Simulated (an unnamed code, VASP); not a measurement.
# TlOs: VASP beside the unnamed code

File POSCAR:

```
TlOs
1.0
    1.5218822827     -0.8786591456      4.3471560815
    0.0000000000      1.7573182912      4.3471560815
   -1.5218822827     -0.8786591456      4.3471560815
Os Tl
1 1
Direct
    0.0000000000      0.0000000000      0.0000000000
    0.5000000000      0.5000000000      0.5000000000
```

The input INCAR.step1:

```
PREC = Accurate
ENCUT = 520
ISMEAR = -1
SIGMA = 0.05
LREAL = False
LASPH = True
NELM = 80
NBANDS = 18
GGA = PE
ALGO = Normal
EDIFF = 1E-4
LWAVE = True
LCHARG = False
```

INCAR.step2

```
PREC = Accurate
ENCUT = 520
EDIFF = 1E-8
ISMEAR = -1
SIGMA = 0.05
LREAL = False
LASPH = True
NELM = 80
ALGO = Normal
ISIF = 2
LWAVE = False
LCHARG = False
METAGGA = R2SCAN
LMIXTAU = True
LEFG = True
NBANDS = 18
ISTART = 1
```

KPOINTS

```
regular mesh
0
Gamma
  12 12 12
```

Input for the unnamed code:

```yaml
crystal:
  lattice:
    - [1.5218822827, -0.8786591456, 4.3471560815]
    - [0.0, 1.7573182912, 4.3471560815]
    - [-1.5218822827, -0.8786591456, 4.3471560815]
  atoms:
    - { symbol: Os, position: [0.0, 0.0, 0.0] }
    - { symbol: Tl, position: [0.5, 0.5, 0.5] }
kpoints:
  mp_grid: { grid: [12, 12, 12] }
scf:
  occupations: { method: fermi_dirac, width: 0.05 }
hamiltonian:
  xc: r2scan
  pseudopotentials: { kind: paw }
output:
  forces: true
  stress: true
  eigenvalues: true
  efg: { contact_densities: true }
  write_density: true
  write_potential: true
  elf: true
  volumetric_format: npy
```

Change from the starting cell: volume scaled by 0.97, PAW files.

Alike in both runs: task electric field gradients; functional r2SCAN; k mesh 12 × 12 × 12; occupations fermi-dirac, width 0.05 eV; no spin polarisation.

```csv
,VASP,unnamed code
version,VASP 6.6.1,unnamed code
potentials or method,"VASP PAW PBE potentials, release 64 (Os, Tl_d)","PAW with the unnamed code's default frozen-core files, scalar-relativistic"
plane-wave cutoff (eV),520,500
valence electrons in the cell,21,29
```

```tsv
	VASP	unnamed code	unnamed code less VASP
pressure (GPa)	6.5	6.0	-0.54
traceless stress, the component that is largest in VASP (GPa)	0.80	0.76	-0.040
size of Vzz on the site where it differs most (V/Å²)	137.2	86.6	-50.55
```

VASP's potentials were made for PBE, not for r2SCAN. VASP's potentials hold 21 valence electrons a cell and the unnamed code's 29, so a difference there can come from the potentials and not from the codes.

Spin-orbit coupling is off throughout.

Cost of the runs:

|  | VASP | unnamed code |
| --- | --- | --- |
| wall time | not given | 23 s |
| run on | 1 core | 1 thread |
| processor | virtual AMD Turin | Arm Neoverse V1 |
| launch command | `mpirun -np 1 vasp_std > vasp.out` | `dft run input.yaml --threads 1 --pin off --max-ram 2048MiB --backend cpu --events-out ev --progress --plain --runs-dir out` |

Each run was timed once on a host shared with other jobs, which can slow it. A time includes anything else that the run computed. The unnamed code was a development build.
